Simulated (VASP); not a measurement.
Here is a VASP 6.6.1 calculation.

File INCAR:

```
PREC = Accurate ; ENCUT = 400
EDIFF = 1E-6 ; ISMEAR = 0
SIGMA = 0.1 ; LREAL = False
LASPH = True ; NELM = 120
ALGO = Normal ; ISIF = 2
LWAVE = False ; LCHARG = False
LDIPOL = True ; IDIPOL = 3
DIPOL = 0.5 0.5 0.405 ; GGA = PE
IVDW = 12 ; NBANDS = 35
GGA_COMPAT = False ; NELMDL = -8
```

The input KPOINTS:

```
regular mesh
0
Gamma
  12 12 1
```

The input POSCAR:

```
Te2Mo
1.0
    3.4444289651      0.0000000000      0.0000000000
   -1.7222144826      2.9829629853      0.0000000000
    0.0000000000      0.0000000000     25.0106133632
Mo Te
2 4
Direct
    0.0000000000      0.0000000000      0.2549978782
   -0.1666666667      1.0000000000      0.5542830886
    0.3333333333      0.6666666667      0.3300721402
    0.6666666667      0.3333333333      0.1799236162
    0.1666666667      1.6666666667      0.6293573506
    0.5000000000      1.3333333333      0.4792088266
```

Potentials or basis: VASP PAW PBE potentials, release 64 (Mo_sv, Te).

Command:

```sh
$ cat potpaw_PBE.64/Mo_sv/POTCAR potpaw_PBE.64/Te/POTCAR > POTCAR
$ mpirun -np 1 vasp_std > vasp.out
```

Predict the dispersion energy per atom.

-0.466 eV.

Estimate the band gap on the k mesh.

zero (bands 26 and 27 overlap by 0.04 eV).

What does it give for the largest force?

0.085 eV/Å.

Forces in eV/Å, atoms in the order of the input:
```
Mo   0.001  0.009  0.009
Mo  -0.001 -0.009 -0.009
Te  -0.012  0.013  0.083
Te   0.000  0.000  0.015
Te   0.000  0.000 -0.015
Te   0.012 -0.013 -0.083
```

Caveat: the cell differs from its parent crystal (layers slid over each other); spin-orbit coupling is left out, which moves the levels of the heavy elements.

Cost: the PBE+D3(BJ) single point behind this (6 atoms in its input) took 23 min of wall time on one MPI rank of virtual AMD Turin. The host was shared with other jobs, which can slow a run.
